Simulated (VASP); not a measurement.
# SiNi in VASP: single point with PBE

Aim: the single point of SiNi with PBE.

Program: VASP 6.6.1. These are calculated values, not measurements. Logs are shortened: lines on timing, memory, paths and dates and some standing lists are left out, and cuts for length are marked.

## Step 1: The cell of the first run

The cell holds a disordered packing, 20 atoms: a = 6.401 Å, b = 6.413 Å, c = 6.563 Å, α = 89.27°, β = 89.96°, γ = 88.64°.

## Step 2: Single point, PBE

Input file INCAR:

```
  PREC = Accurate
  ENCUT = 520
  EDIFF = 1E-6
  ISMEAR = -1
  SIGMA = 0.2137
  LREAL = Auto
  LASPH = T
  NELM = 100
  ALGO = Normal
  ISIF = 2
  LWAVE = F
  LCHARG = F
  GGA = PE
  NBANDS = 86
```

Input file KPOINTS:

```
regular mesh
0
Gamma
  4 4 4
```

Input file POSCAR:

```
SiNi
1.0
    6.4002940000      0.0757740000      0.0022980000
    0.0757740000      6.4122190000      0.0415250000
    0.0022980000      0.0415250000      6.5625770000
Si Ni
10 10
Direct
    0.8374217525      0.5318048234      0.2372920660
    0.4462549877      0.8288097212      0.4279201613
    0.8302860914      0.9516863348      0.9515636649
    0.7847195078      0.5993135288      0.7608167327
    0.3110540867      0.4568261844      0.2264586363
    0.0993716860      0.0757679342      0.2339421925
    0.1891510602      0.8840609867      0.6890311190
    0.3827082559      0.3342394564      0.5572444387
    0.6170545220      0.3059141927      0.0660123328
    0.4815058041      0.8133424078      0.9004116297
    0.0441788564      0.7141911538      0.0876537372
    0.0128740514      0.1269961692      0.5815411048
    0.6389830725      0.3933598553      0.4631517990
    0.6679268530      0.0712200363      0.6743002684
    0.7559434137      0.9830158446      0.3039930820
    0.0533911536      0.5175616222      0.5482065626
    0.2871220850      0.1120884958      0.8577037498
    0.4642426555      0.0182723371      0.1352855960
    0.3683011574      0.4781529335      0.8880214279
    0.9597682807      0.3675622531      0.9141726272
```

Potentials or basis: VASP PAW PBE potentials, release 64 (Si, Ni).

Command:

```
> cat potpaw_PBE.64/Si/POTCAR potpaw_PBE.64/Ni/POTCAR > POTCAR
> mpirun -np 1 vasp_std > vasp.out
```

OUTCAR:

```text
PREC = Accurate
   ENCUT = 520
   EDIFF = 1E-6
   ISMEAR = -1
   LREAL = Auto
   LASPH = T
   NELM = 100
   ISIF = 2
   GGA = PE

 ion  position               nearest neighbor table
   1  0.837  0.532  0.237-  11 2.03  13 2.15   9 2.34  16 2.47  20 2.50  15 2.97   5 3.06
   2  0.446  0.829  0.428-  18 2.26  15 2.37   7 2.40  14 2.69   5 2.89   6 2.97  13 3.03  10 3.11

   3  0.830  0.952  0.952-  11 2.20  14 2.22  15 2.37  10 2.45   4 2.62  18 2.66   6 2.67   9 2.74
                            20 2.82   7 2.90  12 2.92
   4  0.785  0.599  0.761-  20 2.09  16 2.27  10 2.53  13 2.56   3 2.62  11 2.83  19 2.91   9 2.95

   5  0.311  0.457  0.226-  19 2.25   8 2.34   9 2.41  11 2.51  13 2.63  16 2.70   6 2.82   2 2.89
                            18 3.02   1 3.06  20 3.11
   6  0.099  0.076  0.234-  15 2.33  12 2.37  18 2.44  11 2.55   3 2.67  17 2.75   5 2.82  20 2.92
                             2 2.97
   7  0.189  0.884  0.689-  17 1.96  12 2.02  10 2.36   2 2.40  16 2.70   3 2.90  11 2.98  19 3.09

   8  0.383  0.334  0.557-  13 1.80   5 2.34  19 2.37  16 2.39  17 2.50  14 2.57  12 2.75
   9  0.617  0.306  0.066-  18 2.15  19 2.24   1 2.34   5 2.41  20 2.45  13 2.68  15 2.71   3 2.74
                            17 2.84   4 2.95  14 3.01
  10  0.482  0.813  0.900-  18 2.04  17 2.27  19 2.29   7 2.36   3 2.45  14 2.53   4 2.53   2 3.11

  11  0.044  0.714  0.088-   1 2.03   3 2.20   5 2.51   6 2.55  20 2.58   4 2.83  19 2.87  15 2.88
                             7 2.98
  12  0.013  0.127  0.582-   7 2.02  14 2.32   6 2.37  17 2.52  16 2.53  15 2.64  20 2.71   8 2.75
                             3 2.92  13 3.00
  13  0.639  0.393  0.463-   8 1.80   1 2.15  14 2.48   4 2.56   5 2.63   9 2.68  16 2.85  15 2.92
                            12 3.00   2 3.03
  14  0.668  0.071  0.674-   3 2.22  12 2.32  13 2.48  10 2.53  15 2.56   8 2.57   2 2.69  17 2.73
                             9 3.01
  15  0.756  0.983  0.304-  18 2.18   6 2.33   3 2.37   2 2.37  14 2.56  12 2.64   9 2.71  11 2.88
                            13 2.92   1 2.97
  16  0.053  0.518  0.548-   4 2.27   8 2.39   1 2.47  12 2.53  20 2.65   7 2.70   5 2.70  13 2.85
                            19 3.01
  17  0.287  0.112  0.858-   7 1.96  18 2.22  10 2.27  19 2.43   8 2.50  12 2.52  20 2.66  14 2.73
                             6 2.75   9 2.84
  18  0.464  0.018  0.135-  10 2.04   9 2.15  15 2.18  17 2.22   2 2.26   6 2.44   3 2.66   5 3.02

  19  0.368  0.478  0.888-   9 2.24   5 2.25  10 2.29   8 2.37  17 2.43  20 2.73  11 2.87   4 2.91
                            16 3.01   7 3.09
  20  0.960  0.368  0.914-   4 2.09   9 2.45   1 2.50  11 2.58  16 2.65  17 2.66  12 2.71  19 2.73
                             3 2.82   6 2.92   5 3.11

  LATTYP: Found a triclinic cell.
 ALAT       =     9.1670840710
 B/A-ratio  =     0.6982310729
 C/A-ratio  =     0.7158992681
 COS(alpha) =     0.0007840553
 COS(beta)  =     0.0095059698
 COS(gamma) =     0.7147786959

  Lattice vectors:

 A1 = (  -6.4760680000,  -6.4879930000,  -0.0438230000)
 A2 = (  -6.4002940000,  -0.0757740000,  -0.0022980000)
 A3 = (  -0.0022980000,  -0.0415250000,  -6.5625770000)

Analysis of symmetry for initial positions (statically):
=====================================================================
 Subroutine PRICEL returns:
 Original cell was already a primitive cell.

 Routine SETGRP: Setting up the symmetry group for a
 triclinic supercell.

 Subroutine GETGRP returns: Found  1 space group operations
 (whereof  1 operations were pure point group operations)
 out of a pool of  2 trial point group operations.

The static configuration has the point symmetry C_1 .

Analysis of symmetry for dynamics (positions and initial velocities):
=====================================================================
 Subroutine PRICEL returns:
 Original cell was already a primitive cell.

 Routine SETGRP: Setting up the symmetry group for a
 triclinic supercell.

 Subroutine GETGRP returns: Found  1 space group operations
 (whereof  1 operations were pure point group operations)
 out of a pool of  2 trial point group operations.

The dynamic configuration has the point symmetry C_1 .

 Subroutine INISYM returns: Found  1 space group operations
 (whereof  1 operations are pure point group operations),
 and found     1 'primitive' translations

----------------------------------------------------------------------------------------

                                     Primitive cell

[... 56 lines left out ...]

 KPOINTS: regular mesh

Automatic generation of k-mesh.
 Grid dimensions read from file:
 generate k-points for:    4    4    4

 Generating k-lattice:

  Cartesian coordinates                     Fractional coordinates (reciprocal lattice)
     0.039066174 -0.000461580 -0.000010759     0.250000000 -0.000000000  0.000000000
    -0.000461580  0.038995115 -0.000246582     0.000000000  0.250000000  0.000000000
    -0.000010759 -0.000246582  0.038096355     0.000000000 -0.000000000  0.250000000

  Length of vectors
     0.039068902  0.038998626  0.038097155

  Shift w.r.t. Gamma in fractional coordinates (k-lattice)
     0.000000000  0.000000000  0.000000000

 Subroutine IBZKPT returns following result:
 ===========================================

 Found     36 irreducible k-points:

 Following reciprocal coordinates:
            Coordinates               Weight
  0.000000  0.000000  0.000000      1.000000
  0.250000  0.000000 -0.000000      2.000000
  0.500000  0.000000 -0.000000      1.000000
 -0.000000  0.250000  0.000000      2.000000
  0.250000  0.250000  0.000000      2.000000
  0.500000  0.250000 -0.000000      2.000000
[... 16 lines left out ...]
  0.000000 -0.250000  0.250000      2.000000
  0.250000 -0.250000  0.250000      2.000000
 [... further k-points ...]
   k-points           NKPTS =     36   k-points in BZ     NKDIM =     36   number of bands    NBANDS=     86
   number of dos      NEDOS =    301   number of ions     NIONS =     20
   total plane-waves  NPLWV = 115200
   dimension x,y,z NGX =    48 NGY =   48 NGZ =   50
   dimension x,y,z NGXF=    96 NGYF=   96 NGZF=  100
   ions per type =              10  10
   NGX,Y,Z   is equivalent  to a cutoff of  12.47, 12.44, 12.67 a.u.
   NGXF,Y,Z  is equivalent  to a cutoff of  24.93, 24.89, 25.33 a.u.
 SYSTEM =  unknown system
   PREC   = accura    normal or accurate (medium, high low for compatibility)
   ISTART =      0    job   : 0-new  1-cont  2-samecut
   ICHARG =      2    charge: 1-file 2-atom 10-const
   ISPIN  =      1    spin polarized calculation?
   LNONCOLLINEAR =      F non collinear calculations
   LSORBIT =      F    spin-orbit coupling
   LASPH  =      T    aspherical Exc in radial PAW
   ENCUT  =  520.0 eV  38.22 Ry    6.18 a.u.  11.90 11.92 12.20*2*pi/ulx,y,z
   NELM   =    100;   NELMIN=  2; NELMDL= -5     # of ELM steps
   EDIFF  = 0.1E-05   stopping-criterion for ELM
   LREAL  =      T    real-space projection
   EDIFFG = 0.1E-04   stopping-criterion for IOM
   NSW    =      0    number of steps for IOM
   IBRION =     -1    ionic relax: 0-MD 1-quasi-New 2-CG
   NFREE  =      0    steps in history (QN), initial steepest desc. (CG)
   ISIF   =      2    stress and relaxation
   ISYM   =      2    0-nonsym 1-usesym 2-fastsym
   POTIM  = 0.5000    time-step for ionic-motion
   TEBEG  =    0.0;   TEEND  =   0.0 temperature during run
   PSTRESS=    0.0 pullay stress
   NELECT =     140.0000    total number of electrons
   NUPDOWN=      -1.0000    fix difference up-down
   EMIN   =  10.00;   EMAX   =-10.00  energy-range for DOS
   EFERMI =   0.00;   METHOD = LEGACY
   ISMEAR =    -1;   SIGMA  =   0.21  broadening in eV -4-tet -1-fermi 0-gaus
   EFERMI_NEDOS =   21; number of points for ismear=-14 and -15
   IALGO  =     38    algorithm
   IMIX   =      4    mixing-type and parameters
     AMIX     =   0.40;   BMIX     =  1.00
     AMIX_MAG =   1.60;   BMIX_MAG =  1.00
  volume/ion in A,a.u.               =      13.46        90.86
  Fermi-wavevector in a.u.,A,eV,Ry     =   1.316385  2.487606 23.577108  1.732869
  Thomas-Fermi vector in A             =   2.446500
   LORBIT       =      0    0 simple, 1 ext, 2 COOP (PROOUT), +10 PAW based schemes
   GGA     = PE    functional components
   LHFCALC =     F    Hartree Fock is set to
   AEXX    =    0.0000 exact exchange contribution
   IVDW    =     0    specifies the selected vdW correction
   LEPSILON=     F    determine dielectric tensor
   LRPA    =     F    only Hartree local field effects (RPA)
 non-spin polarized calculation
  energy-cutoff  :      520.00
  volume of cell :      269.28
 maximum number of plane-waves:      7276
   NGX = 23   NGY = 23   NGZ = 25

 number of electron     140.0000029 magnetization

 Free energy of the ion-electron system (eV)
  ---------------------------------------------------
  ext. energy  EPLUGINS =         0.00000000
  ---------------------------------------------------
  free energy    TOTEN  =      -105.74844882 eV

  energy without entropy =     -104.10149130  energy(sigma->0) =     -104.92497006

 E-fermi :   8.9240     XC(G=0): -11.6211

 val. band max:        8.9173746181   @ k =   0.2500   0.2500   0.2500
 cond. band min:       8.9252500505   @ k =   0.5000   0.2500   0.2500
 fundamental gap:      0.0078754325
 Fermi energy:         8.9240148646

 k-point     1 :       0.0000    0.0000    0.0000
  band No.  band energies     occupation
      1      -3.6962      2.00000
      2      -1.7224      2.00000
      3      -1.2230      2.00000
      4      -0.3008      2.00000
      5       0.0670      2.00000
      6       0.4414      2.00000
[... 2029 lines left out ...]
     81      11.2670      0.00003
     82      11.5478      0.00001

 [... further k-points ...]

 [bands above 82 left out]

------------------------ aborting loop because EDIFF is reached ----------------------------------------

  FORCE on cell =-STRESS in cart. coord.  units (eV):
  Direction    XX          YY          ZZ          XY          YZ          ZX
  --------------------------------------------------------------------------------------
  -------------------------------------------------------------------------------------
  Total       19.0126250      9.6907538      9.0699373      2.7861569     -3.5020765     -0.0209798
  in kB      113.1223910     57.6585946     53.9648258     16.5772339    -20.8368528     -0.1248268
  external PRESSURE =      74.9152705 kB  Pullay stress =       0.0000000 kB

 VOLUME and BASIS-vectors are now :
 -----------------------------------------------------------------------------
  energy-cutoff  :      520.00
  volume of cell :      269.28
      direct lattice vectors                 reciprocal lattice vectors
     6.400294000  0.075774000  0.002298000     0.156264697 -0.001846321 -0.000043036
     0.075774000  6.412219000  0.041525000    -0.001846321  0.155980459 -0.000986327
     0.002298000  0.041525000  6.562577000    -0.000043036 -0.000986327  0.152385421

 POSITION                                       TOTAL-FORCE (eV/Angst)
 -----------------------------------------------------------------------------------
      5.40059      3.48336      1.58126         0.649445     -0.031724      0.786076
      2.91995      5.36609      2.84370         0.701315     -0.446888      0.150054
      5.38837      6.20485      6.28614         0.328142      1.215967      0.083189
      5.06960      3.93398      5.01961        -1.239005      0.797102     -0.800188
      2.02597      2.96224      1.50584        -1.418343      0.733053      0.229544
      0.64229      0.50308      1.53864         0.528290      0.082780     -0.048532
[... 12 lines left out ...]
      2.39551      3.13080      5.84841        -0.390866      1.048703     -0.482602
      6.17275      2.46758      6.01680         0.619999     -1.724210      1.171178
 -----------------------------------------------------------------------------------
    total drift:                               -0.005716     -0.007100     -0.001546

  FREE ENERGIE OF THE ION-ELECTRON SYSTEM (eV)
  ---------------------------------------------------
  free  energy   TOTEN  =      -105.7484488192 eV

  energy  without entropy=     -104.1014913038  energy(sigma->0) =     -104.92497006
```

Run time: 21 min. Hardware: 1 thread of AMD EPYC 9R45 (Zen 5), shared host; peak memory 0.61 GiB.

What came out:

* Free energy: -105.7484 eV
* Pressure: 7.5 GPa
* Largest force: 10.039 eV/Å
* Band gap on the k mesh: zero (bands 70 and 71 overlap by 0.17 eV)

Forces on the atoms (eV/Å):
```
Si   0.649 -0.032  0.786
Si   0.701 -0.447  0.150
Si   0.328  1.216  0.083
Si  -1.239  0.797 -0.800
Si  -1.418  0.733  0.230
Si   0.528  0.083 -0.049
Si  -0.987 -5.670 -2.298
Si  -8.614 -2.656  4.421
Si   1.599 -0.012 -0.831
Si   0.396 -2.040 -1.730
Ni   2.191  0.963 -0.784
Ni  -0.808  2.274 -1.204
Ni   7.611  1.769 -2.512
Ni  -1.487 -0.182 -0.081
Ni   2.085 -0.210  0.960
Ni   0.173  0.264 -0.293
Ni   0.045  3.524  0.809
Ni  -1.984  0.301  2.454
Ni  -0.391  1.049 -0.483
Ni   0.620 -1.724  1.171
```

Levels at points of the mesh, in eV from the Fermi level:
| k point | band 68 | band 69 | band 70 | band 71 | band 72 | band 73 |
| --- | --- | --- | --- | --- | --- | --- |
| (0.00, 0.00, 0.00) | -0.66 | -0.47 | -0.28 | -0.13 | 0.09 | 0.44 |
| (0.50, 0.00, 0.00) | -0.66 | -0.34 | -0.25 | -0.14 | 0.36 | 0.47 |
| (0.00, 0.50, 0.00) | -0.52 | -0.29 | -0.14 | 0.02 | 0.36 | 0.54 |
| (0.50, 0.50, 0.00) | -0.35 | -0.31 | -0.04 | 0.21 | 0.55 | 0.76 |
| (0.00, 0.00, 0.50) | -0.51 | -0.40 | -0.34 | -0.10 | 0.23 | 0.54 |
| (0.50, 0.00, 0.50) | -0.42 | -0.25 | -0.18 | 0.20 | 0.47 | 0.61 |
| (0.00, 0.50, 0.50) | -0.44 | -0.34 | -0.14 | 0.30 | 0.61 | 0.73 |
| (0.50, 0.50, 0.50) | -0.44 | -0.39 | -0.28 | -0.14 | -0.02 | 0.12 |

Caveat: the atoms stand as in a frame of molecular dynamics.
